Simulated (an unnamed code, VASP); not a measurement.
**Two plane-wave programs on W**

```xyz
1
Lattice="-1.6622 1.5524 1.5524 1.5524 -1.6622 1.5524 1.5524 1.5524 -1.6622" Properties=species:S:1:pos:R:3 pbc="T T T"
W     0.0000    0.0000    0.0000
```

Change from the starting cell: equal engineering shear yz, xz and xy -0.0700, equal normal strain along x, y and z -0.0100.

Alike in both runs: task single point; functional LDA; k mesh 20 × 20 × 20; occupations gaussian, width 0.15 eV; no spin polarisation.

|  | VASP | unnamed code |
| --- | --- | --- |
| version | VASP 6.6.1 | unnamed code |
| potentials or method | VASP PAW LDA potentials, release 64 (W_sv) | scalar-relativistic, plane waves, PAW |
| plane-wave cutoff (eV) | 520 | 420 |
| valence electrons in the cell | 14 | 14 |

|  | VASP | unnamed code | unnamed code less VASP |
| --- | --- | --- | --- |
| gap on the k mesh at the Fermi level (eV) | none | none | - |
| pressure (GPa) | 18.0 | 15.6 | -2.39 |
| traceless stress, the component that is largest in VASP (GPa) | 16.55 | 16.09 | -0.457 |

The unnamed code warns that its potentials were made for another functional, while VASP's fit it. LDA's correlation is that of Perdew and Zunger in VASP and of Perdew and Wang (1992) in the unnamed code. A gap of «none» marks a metal or a gap that the smearing closes.

Neither program's run includes spin-orbit coupling.

Cost of the runs:

|  | VASP | unnamed code |
| --- | --- | --- |
| wall time | not given | 9 s |
| run on | 1 core | 1 thread |
| processor | Intel Xeon Platinum 8559C (Emerald Rapids) | Arm Neoverse V1 |
| launch command | `mpirun -np 1 vasp_std > vasp.out` | `dft run input.yaml --threads 1 --pin off --max-ram 2048MiB --backend cpu --events-out ev --progress --plain --runs-dir out` |

Each run was timed once on a host shared with other jobs, which can slow it. A run may also have computed things that aren't shown. The unnamed code was a development build. These times show the scale of the cost.
